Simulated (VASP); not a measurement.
# RbPbO (P4/nmm) in VASP: further runs

RbPbO is run at these levels: PBE, revPBE; tasks: single point.

Program: VASP 6.6.1. These are calculated values, not measurements. Logs are shortened: lines on timing, memory, paths and dates and some standing lists are left out, and cuts for length are marked.

### Step 1. The cell of the first run

Symmetry: P4/nmm, No. 129, tetragonal system. Conventional cell: a = 4.146 Å, b = 4.146 Å, c = 9.298 Å, α = 90.00°, β = 90.00°, γ = 90.00°. Within 3.2 Å of Pb (site symmetry 4mm) lie 4 O at 2.40 Å. O (site symmetry -4m2) has 4 Pb at 2.40 Å and 4 O at 2.93 Å within 3.2 Å. Within 4.5 Å of Rb (site symmetry 4mm) lie 5 Pb at 3.46 to 4.27 Å and 4 O at 3.69 Å and 8 Rb at 4.15 to 4.34 Å.

### Step 2. Single point, PBE

INCAR

```
PREC = Accurate
ENCUT = 600
EDIFF = 1E-6
ISMEAR = 0
SIGMA = 0.0288
LREAL = False
LASPH = True
NELM = 120
ALGO = Normal
ISIF = 2
LWAVE = False
LCHARG = True
GGA = PE
LELF = True
LVHAR = True
NBANDS = 38
GGA_COMPAT = False
```

KPOINTS

```
regular mesh
0
Gamma
  4 4 2
```

POSCAR

```
RbPbO
1.0
    4.1464620000      0.0000000000      0.0000000000
    0.0000000000      4.1464620000      0.0000000000
    0.0000000000      0.0000000000      9.2975740000
Pb O Rb
2 2 2
Direct
    0.0000000000      0.5000000000      0.1310000000
    0.5000000000      0.0000000000      0.8690000000
    0.0000000000      0.0000000000      0.0000000000
    0.5000000000      0.5000000000      0.0000000000
    0.0000000000      0.5000000000      0.6720000000
    0.5000000000      0.0000000000      0.3280000000
```

Potentials or basis: VASP PAW PBE potentials, release 64 (Pb_d, O, Rb_sv).

Command:

```
cat potpaw_PBE.64/Pb_d/POTCAR potpaw_PBE.64/O/POTCAR potpaw_PBE.64/Rb_sv/POTCAR > POTCAR
mpirun -np 1 vasp_std > vasp.out
```

OUTCAR:

```text
PREC = Accurate
   ENCUT = 600
   EDIFF = 1E-6
   ISMEAR = 0
   LREAL = False
   LASPH = True
   NELM = 120
   ISIF = 2
   GGA = PE

 ion  position               nearest neighbor table
   1  0.000  0.500  0.131-   3 2.40   4 2.40   3 2.40   4 2.40   6 3.46   6 3.46   6 3.46   6 3.46
                             2 3.81   2 3.81   2 3.81   2 3.81   5 4.27
   2  0.500  0.000  0.869-   3 2.40   4 2.40   4 2.40   3 2.40   5 3.46   5 3.46   5 3.46   5 3.46
                             1 3.81   1 3.81   1 3.81   1 3.81   6 4.27
   3  0.000  0.000  0.000-   1 2.40   2 2.40   1 2.40   2 2.40   5 3.69   5 3.69   6 3.69   6 3.69

   4  0.500  0.500  0.000-   1 2.40   2 2.40   2 2.40   1 2.40   5 3.69   6 3.69   6 3.69   5 3.69

   5  0.000  0.500  0.672-   2 3.46   2 3.46   2 3.46   2 3.46   3 3.69   4 3.69   4 3.69   3 3.69
                             1 4.27   6 4.34   6 4.34   6 4.34   6 4.34
   6  0.500  0.000  0.328-   1 3.46   1 3.46   1 3.46   1 3.46   4 3.69   4 3.69   3 3.69   3 3.69
                             2 4.27   5 4.34   5 4.34   5 4.34   5 4.34

  LATTYP: Found a simple tetragonal cell.
 ALAT       =     4.1464620000
 C/A-ratio  =     2.2422908976

  Lattice vectors:

 A1 = (   4.1464620000,   0.0000000000,   0.0000000000)
 A2 = (   0.0000000000,   4.1464620000,   0.0000000000)
 A3 = (   0.0000000000,   0.0000000000,   9.2975740000)

Analysis of symmetry for initial positions (statically):
=====================================================================
 Subroutine PRICEL returns:
 Original cell was already a primitive cell.

 Routine SETGRP: Setting up the symmetry group for a
 simple tetragonal supercell.

 Subroutine GETGRP returns: Found 16 space group operations
 (whereof  8 operations were pure point group operations)
 out of a pool of 16 trial point group operations.

The static configuration has the point symmetry D_2d.
 The point group associated with its full space group is D_4h.

Analysis of symmetry for dynamics (positions and initial velocities):
=====================================================================
 Subroutine PRICEL returns:
 Original cell was already a primitive cell.

 Routine SETGRP: Setting up the symmetry group for a
 simple tetragonal supercell.

 Subroutine GETGRP returns: Found 16 space group operations
 (whereof  8 operations were pure point group operations)
 out of a pool of 16 trial point group operations.

The dynamic configuration has the point symmetry D_2d.
 The point group associated with its full space group is D_4h.

 Subroutine INISYM returns: Found 16 space group operations
 (whereof  8 operations are pure point group operations),
 and found     1 'primitive' translations

----------------------------------------------------------------------------------------

                                     Primitive cell

  volume of cell :     159.8546

  direct lattice vectors                    reciprocal lattice vectors
     4.146462000  0.000000000  0.000000000     0.241169460  0.000000000  0.000000000
     0.000000000  4.146462000  0.000000000     0.000000000  0.241169460  0.000000000
     0.000000000  0.000000000  9.297574000     0.000000000  0.000000000  0.107554939

  length of vectors
     4.146462000  4.146462000  9.297574000     0.241169460  0.241169460  0.107554939

  position of ions in fractional coordinates (direct lattice)
     0.000000000  0.500000000  0.131000000
     0.500000000  0.000000000  0.869000000
     0.000000000  0.000000000  0.000000000
     0.500000000  0.500000000  0.000000000
     0.000000000  0.500000000  0.672000000
     0.500000000  0.000000000  0.328000000

  ion indices of the primitive-cell ions
   primitive index   ion index
                 1           1
                 2           2
                 3           3
                 4           4
                 5           5
                 6           6

----------------------------------------------------------------------------------------

 KPOINTS: regular mesh

Automatic generation of k-mesh.
 Grid dimensions read from file:
 generate k-points for:    4    4    2

 Generating k-lattice:

  Cartesian coordinates                     Fractional coordinates (reciprocal lattice)
     0.060292365  0.000000000  0.000000000     0.250000000  0.000000000  0.000000000
     0.000000000  0.060292365  0.000000000     0.000000000  0.250000000  0.000000000
     0.000000000  0.000000000  0.053777469     0.000000000  0.000000000  0.500000000

  Length of vectors
     0.060292365  0.060292365  0.053777469

  Shift w.r.t. Gamma in fractional coordinates (k-lattice)
     0.000000000  0.000000000  0.000000000

 Subroutine IBZKPT returns following result:
 ===========================================

 Found     12 irreducible k-points:

 Following reciprocal coordinates:
            Coordinates               Weight
  0.000000  0.000000  0.000000      1.000000
  0.250000  0.000000  0.000000      4.000000
  0.500000  0.000000  0.000000      2.000000
  0.250000  0.250000  0.000000      4.000000
  0.500000  0.250000  0.000000      4.000000
  0.500000  0.500000  0.000000      1.000000
  0.000000  0.000000  0.500000      1.000000
  0.250000  0.000000  0.500000      4.000000
  0.500000  0.000000  0.500000      2.000000
  0.250000  0.250000  0.500000      4.000000
  0.500000  0.250000  0.500000      4.000000
  0.500000  0.500000  0.500000      1.000000
   k-points           NKPTS =     12   k-points in BZ     NKDIM =     12   number of bands    NBANDS=     38
   number of dos      NEDOS =    301   number of ions     NIONS =      6
   total plane-waves  NPLWV = 103680
   dimension x,y,z NGX =    36 NGY =   36 NGZ =   80
   dimension x,y,z NGXF=    72 NGYF=   72 NGZF=  160
   ions per type =               2   2   2
   NGX,Y,Z   is equivalent  to a cutoff of  14.43, 14.43, 14.30 a.u.
   NGXF,Y,Z  is equivalent  to a cutoff of  28.87, 28.87, 28.61 a.u.
 SYSTEM =  unknown system
   PREC   = accura    normal or accurate (medium, high low for compatibility)
   ISTART =      0    job   : 0-new  1-cont  2-samecut
   ICHARG =      2    charge: 1-file 2-atom 10-const
   ISPIN  =      1    spin polarized calculation?
   LNONCOLLINEAR =      F non collinear calculations
   LSORBIT =      F    spin-orbit coupling
   LASPH  =      T    aspherical Exc in radial PAW
   ENCUT  =  600.0 eV  44.10 Ry    6.64 a.u.   8.28  8.28 18.57*2*pi/ulx,y,z
   NELM   =    120;   NELMIN=  2; NELMDL= -5     # of ELM steps
   EDIFF  = 0.1E-05   stopping-criterion for ELM
   LREAL  =      F    real-space projection
   EDIFFG = 0.1E-04   stopping-criterion for IOM
   NSW    =      0    number of steps for IOM
   IBRION =     -1    ionic relax: 0-MD 1-quasi-New 2-CG
   NFREE  =      0    steps in history (QN), initial steepest desc. (CG)
   ISIF   =      2    stress and relaxation
   ISYM   =      2    0-nonsym 1-usesym 2-fastsym
   POTIM  = 0.5000    time-step for ionic-motion
   TEBEG  =    0.0;   TEEND  =   0.0 temperature during run
   PSTRESS=    0.0 pullay stress
   NELECT =      58.0000    total number of electrons
   NUPDOWN=      -1.0000    fix difference up-down
   EMIN   =  10.00;   EMAX   =-10.00  energy-range for DOS
   EFERMI =   0.00;   METHOD = LEGACY
   ISMEAR =     0;   SIGMA  =   0.03  broadening in eV -4-tet -1-fermi 0-gaus
   EFERMI_NEDOS =   21; number of points for ismear=-14 and -15
   IALGO  =     38    algorithm
   IMIX   =      4    mixing-type and parameters
     AMIX     =   0.40;   BMIX     =  1.00
     AMIX_MAG =   1.60;   BMIX_MAG =  1.00
  volume/ion in A,a.u.               =      26.64       179.79
  Fermi-wavevector in a.u.,A,eV,Ry     =   1.167641  2.206521 18.549970  1.363384
  Thomas-Fermi vector in A             =   2.304138
   LORBIT       =      0    0 simple, 1 ext, 2 COOP (PROOUT), +10 PAW based schemes
   GGA     = PE    functional components
   LHFCALC =     F    Hartree Fock is set to
   AEXX    =    0.0000 exact exchange contribution
   IVDW    =     0    specifies the selected vdW correction
   LEPSILON=     F    determine dielectric tensor
   LRPA    =     F    only Hartree local field effects (RPA)
 non-spin polarized calculation
 Gauss-broadening in eV      SIGMA  =   0.03
  energy-cutoff  :      600.00
  volume of cell :      159.85
 maximum number of plane-waves:      5374
 NGX is ok and might be reduce to    36

 number of electron      57.9999998 magnetization

 Free energy of the ion-electron system (eV)
  ---------------------------------------------------
  ext. energy  EPLUGINS =         0.00000000
  ---------------------------------------------------
  free energy    TOTEN  =       -22.11289497 eV

  energy without entropy =      -22.10986104  energy(sigma->0) =      -22.11137800

 E-fermi :   4.7106     XC(G=0):  -8.8780

 val. band max:        4.7086901989   @ k =   0.5000   0.5000   0.5000
 cond. band min:       4.7348728458   @ k =   0.5000   0.2500   0.5000
 fundamental gap:      0.0261826469
 Fermi energy:         4.7105912602

 k-point     1 :       0.0000    0.0000    0.0000
  band No.  band energies     occupation
      1     -24.0181      2.00000
      2     -23.9977      2.00000
      3     -14.8610      2.00000
      4     -14.5810      2.00000
      5     -13.1737      2.00000
      6     -13.1737      2.00000
[... 30 lines left out ...]
     37       8.2236      0.00000
     38       8.2236      0.00000

 k-point     2 :       0.2500    0.0000    0.0000
  band No.  band energies     occupation
      1     -24.0051      2.00000
      2     -23.9906      2.00000
      3     -14.7926      2.00000
      4     -14.6013      2.00000
      5     -13.1691      2.00000
      6     -13.1541      2.00000
[... 30 lines left out ...]
     37       8.1010      0.00000
     38       8.3785      0.00000
[... 367 lines left out ...]
     37       9.2116      0.00000
     38       9.2117      0.00000

 k-point    12 :       0.5000    0.5000    0.5000
  band No.  band energies     occupation
      1     -23.9687      2.00000
      2     -23.9687      2.00000
      3     -14.6532      2.00000
      4     -14.6532      2.00000
      5     -13.1366      2.00000
      6     -13.1366      2.00000
[... 30 lines left out ...]
     37       8.9322      0.00000
     38       8.9322      0.00000

------------------------ aborting loop because EDIFF is reached ----------------------------------------

  FORCE on cell =-STRESS in cart. coord.  units (eV):
  Direction    XX          YY          ZZ          XY          YZ          ZX
  --------------------------------------------------------------------------------------
  -------------------------------------------------------------------------------------
  Total        5.1814532      5.1814532      2.3724614      0.0000000      0.0000000      0.0000000
  in kB       51.9322497     51.9322497     23.7785144      0.0000000      0.0000000      0.0000000
  external PRESSURE =      42.5476713 kB  Pullay stress =       0.0000000 kB

 VOLUME and BASIS-vectors are now :
 -----------------------------------------------------------------------------
  energy-cutoff  :      600.00
  volume of cell :      159.85
      direct lattice vectors                 reciprocal lattice vectors
     4.146462000  0.000000000  0.000000000     0.241169460  0.000000000  0.000000000
     0.000000000  4.146462000  0.000000000     0.000000000  0.241169460  0.000000000
     0.000000000  0.000000000  9.297574000     0.000000000  0.000000000  0.107554939

 POSITION                                       TOTAL-FORCE (eV/Angst)
 -----------------------------------------------------------------------------------
      0.00000      2.07323      1.21798         0.000000     -0.000000     -1.201960
      2.07323      0.00000      8.07959        -0.000000     -0.000000      1.201960
      0.00000      0.00000      0.00000         0.000000      0.000000      0.000000
      2.07323      2.07323      0.00000         0.000000     -0.000000      0.000000
      0.00000      2.07323      6.24797         0.000000     -0.000000     -0.366390
      2.07323      0.00000      3.04960         0.000000     -0.000000      0.366390
 -----------------------------------------------------------------------------------
    total drift:                                0.000000      0.000000      0.000000

  FREE ENERGIE OF THE ION-ELECTRON SYSTEM (eV)
  ---------------------------------------------------
  free  energy   TOTEN  =       -22.1128949716 eV

  energy  without entropy=      -22.1098610358  energy(sigma->0) =      -22.11137800
```

Run time: 1.7 min. Hardware: 1 thread of Intel Xeon 8481C, shared host; peak memory 0.36 GiB.

Results:

| Property | Result |
| --- | --- |
| Free energy | -22.1129 eV |
| Pressure | 4.3 GPa |
| Largest force | 1.202 eV/Å |
| Band gap on the k mesh | zero (bands 29 and 30 overlap by 1.14 eV) |

Forces on the atoms (eV/Å):
```
Pb   0.000  0.000 -1.202
Pb   0.000  0.000  1.202
O    0.000  0.000  0.000
O    0.000  0.000  0.000
Rb   0.000  0.000 -0.366
Rb   0.000  0.000  0.366
```

Caveat: the k points lie up to 0.38 Å⁻¹ apart, too coarse for converged energies and pressures of a metal; spin-orbit coupling is left out, which moves the levels of the heavy elements; forces of over 1 eV/Å act on the atoms, so gaps and moduli don't describe the material at rest.

[end of part 1 of 2]

The gap in the log of VASP goes by the Fermi energy; the results here count the filled bands.